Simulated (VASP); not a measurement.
A run of VASP 6.6.1 is set up as follows.

INCAR

```
PREC = Accurate
ENCUT = 600
EDIFF = 1E-6
ISMEAR = 0
SIGMA = 0.02
LREAL = False
LASPH = True
NELM = 120
ALGO = Normal
ISIF = 2
LWAVE = False
LCHARG = False
GGA = PS
NBANDS = 11
GGA_COMPAT = False
```

The input KPOINTS:

```
Automatic mesh
0
Gamma
  6 6 6
```

The input POSCAR:

```
MgSe
1.0
    0.0000000000      2.9388459905      3.0100351337
    2.9388459905      0.0000000000      3.0100351337
    2.9388459905      2.9388459905      0.0000000000
Mg Se
1 1
Direct
    0.0000000000      0.0000000000      0.0000000000
    0.2500000000      0.2500000000      0.2500000000
```

Potentials or basis: VASP PAW PBE potentials, release 64 (Mg, Se).

Command:

```console
$ cat potpaw_PBE.64/Mg/POTCAR potpaw_PBE.64/Se/POTCAR > POTCAR
$ mpirun -np 1 vasp_std > vasp.out
```

(1) What does it give for the pressure?

(2) What does it give for the band gap on the k mesh?

## Answers

(1) 0.3 GPa.

(2) 2.52 eV, direct.

Caveat: the cell differs from its parent crystal (strained cell); the PAW data sets were made with another functional, which shifts forces and pressure a little.

Run time: the PBEsol single point behind this (2 atoms in its input) took 23 s on one MPI rank of Intel Xeon Platinum 8488C (Sapphire Rapids). The host was shared with other jobs, which can slow a run.
